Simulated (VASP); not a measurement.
Write the native input for VASP 6.6.1 that does the following.

| Quantity | Value |
| --- | --- |
| Task | single point |
| Functional | PBE |
| Dispersion | D3(BJ) |
| Potentials or basis | VASP PAW PBE potentials, release 64 (B, As, H) |
| Cutoff | 420 eV |
| k mesh | 9 × 9 × 1 |
| Occupations | gaussian, width 0.02 eV |
| Spin | no spin polarisation |
| Dipole correction | yes |
| Further INCAR settings | ALGO = Normal; EDIFF = 1e-06; NBANDS = 13; NELMDL = -8 |

The structure of BAsH2 lies in POSCAR:

```
BAsH2
1.0
    3.6710000000      0.0000000000      0.0000000000
   -1.8355000000      3.1791792573      0.0000000000
    0.0000000000      0.0000000000     32.0000000000
B As H
1 1 2
Direct
    0.3333333333      0.6666666667      0.5100750816
    0.6666666667      0.3333333333      0.4901360463
    0.3333333333      0.6666666667      0.5503813441
    0.6666666667      0.3333333333      0.4391625941
```

These files were run (other wordings do the same):

INCAR

```
SYSTEM = BAsH2
ALGO     = Normal         ! electronic algorithm
DIPOL    = 0.5 0.5 0.497
EDIFF    = 1E-6           ! SCF threshold, eV
ENCUT    = 420            ! plane-wave cutoff, eV
GGA      = PE             ! functional
GGA_COMPAT= .FALSE.      
IDIPOL   = 3            
ISIF     = 2              ! what is computed and relaxed
ISMEAR   = 0              ! smearing method
IVDW     = 12             ! dispersion correction
LASPH    = .TRUE.         ! aspherical terms in the spheres
LCHARG   = .TRUE.         ! write CHGCAR
LDIPOL   = .TRUE.       
LELF     = .TRUE.         ! ELF
LREAL    = .FALSE.        ! projectors in reciprocal space
LVACPOTAV= .TRUE.       
LVHAR    = .TRUE.       
LWAVE    = .FALSE.        ! write WAVECAR
NBANDS   = 13             ! bands
NELM     = 120            ! most SCF steps
NELMDL   = -8           
PREC     = Accurate       ! precision mode
SIGMA    = 0.02           ! smearing width, eV
```

KPOINTS

```
k-points
0
G
  9 9 1
  0 0 0
```

Potentials or basis: VASP PAW PBE potentials, release 64 (B, As, H).

The run is started by

```bash
$ cat potpaw_PBE.64/B/POTCAR potpaw_PBE.64/As/POTCAR potpaw_PBE.64/H/POTCAR > POTCAR
$ mpirun -np 1 vasp_std > vasp.out
```

It gave:

| Property | Result |
| --- | --- |
| Largest force | 1.514 eV/Å |
| Band gap on the k mesh | 2.48 eV |
| Dispersion energy per atom | -0.080 eV |

Run time: 100 s on 1 thread of Intel Xeon 8481C (shared host), peak memory 0.42 GiB.
